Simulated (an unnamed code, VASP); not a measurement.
## GaSb5P: VASP beside the unnamed code

```xyz
7
Lattice="7.2962 0.0000 0.0000 0.0000 7.2962 0.0000 0.0000 0.0000 5.2920" Properties=species:S:1:pos:R:3 pbc="T T T"
Ga    3.6481    3.6481    0.0000
Sb    5.8711    5.8711    2.6460
Sb    1.4251    1.4251    2.6460
Sb    1.4251    5.8711    2.6460
Sb    5.8711    1.4251    2.6460
Sb    3.6481    3.6481    2.6460
P     0.0000    0.0000    0.0000
```

Alike in both runs: functional PBE; k mesh 3 × 3 × 4; occupations gaussian, width 0.2 eV; no spin polarisation.

The unnamed code relaxed the structure, and its values are those at the end. VASP's run is a single point on that final structure, the one shown.

```csv
,VASP,unnamed code
version,VASP 6.6.1,unnamed code
potentials or method,"VASP PAW PBE potentials, release 64 (Ga_d, Sb, P)","scalar-relativistic, plane waves, PAW"
plane-wave cutoff (eV),520,420
valence electrons in the cell,43,93
```

```csv
,VASP,unnamed code,unnamed code less VASP
gap on the k mesh at the Fermi level (eV),none,none,-
pressure (GPa),0.5,0.5,-0.02
rms of the force components (eV/Å),0.008,0.002,-0.0064
```

A gap of «none» marks a metal or a gap that the smearing closes. VASP's potentials hold 43 valence electrons a cell and the unnamed code's 93, so a difference there can come from the potentials and not from the codes.

Spin-orbit coupling is off throughout.

Run times:

- unnamed code: 89 s of wall time on 1 thread of an Arm Neoverse V2, started by `dft run input.yaml --threads 1 --pin off --max-ram 2560MiB --backend cpu --events-out ev --progress --plain --runs-dir out`.

Each time is that of a single run on a shared host, so it is rough. The unnamed code's time covers its whole relaxation, of 9 steps. The unnamed code was a development build. These times show the scale of the cost.
